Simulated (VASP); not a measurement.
Wanted: the native input for a VASP 6.6.1 run.

```yaml
Task: single point
Functional: PBE
Dispersion: D3(BJ)
Potentials_or_basis: VASP PAW PBE potentials, release 64 (Zn, Se)
Cutoff: 400 eV
k_mesh: 9 × 9 × 1
Occupations: gaussian, width 0.02 eV
Spin: no spin polarisation
Dipole_correction: yes
Further_INCAR_settings: ALGO = Normal; EDIFF = 1e-06; NBANDS = 16; NELMDL = -8
```

The structure of ZnSe lies in POSCAR:

```
ZnSe
1.0
    4.1370000000      0.0000000000      0.0000000000
   -2.0685000000      3.5827470954      0.0000000000
    0.0000000000      0.0000000000     28.0000000000
Zn Se
1 1
Direct
    0.3333333333      0.6666666667      0.5076607143
    0.6666666667      0.3333333333      0.4923392857
```

One way to write it, as run:

INCAR

```
ALGO     = Normal         # electronic algorithm
DIPOL    = 0.5 0.5 0.500
EDIFF    = 1E-6           # SCF threshold, eV
ENCUT    = 400            # plane-wave cutoff, eV
GGA      = PE             # functional
GGA_COMPAT= False        
IDIPOL   = 3            
ISIF     = 2              # what is computed and relaxed
ISMEAR   = 0              # smearing method
IVDW     = 12             # dispersion correction
LASPH    = True           # aspherical terms in the spheres
LCHARG   = False          # write CHGCAR
LDIPOL   = True         
LREAL    = False          # projectors in reciprocal space
LWAVE    = False          # write WAVECAR
NBANDS   = 16             # bands
NELM     = 120            # most SCF steps
NELMDL   = -8           
PREC     = Accurate       # precision mode
SIGMA    = 0.02           # smearing width, eV
```

KPOINTS

```
k-points
0
Gamma
  9 9 1
```

Potentials or basis: VASP PAW PBE potentials, release 64 (Zn, Se).

Command:

```sh
$ cat potpaw_PBE.64/Zn/POTCAR potpaw_PBE.64/Se/POTCAR > POTCAR
$ mpirun -np 1 vasp_std > vasp.out
```

Results of the run:

```
Largest force              : 0.239 eV/Å
Band gap on the k mesh     : 1.74 eV
Dispersion energy per atom : -0.130 eV
```

Wall time 2.1 min on 1 thread of Intel Xeon 8481C (shared host), peak memory 0.41 GiB.
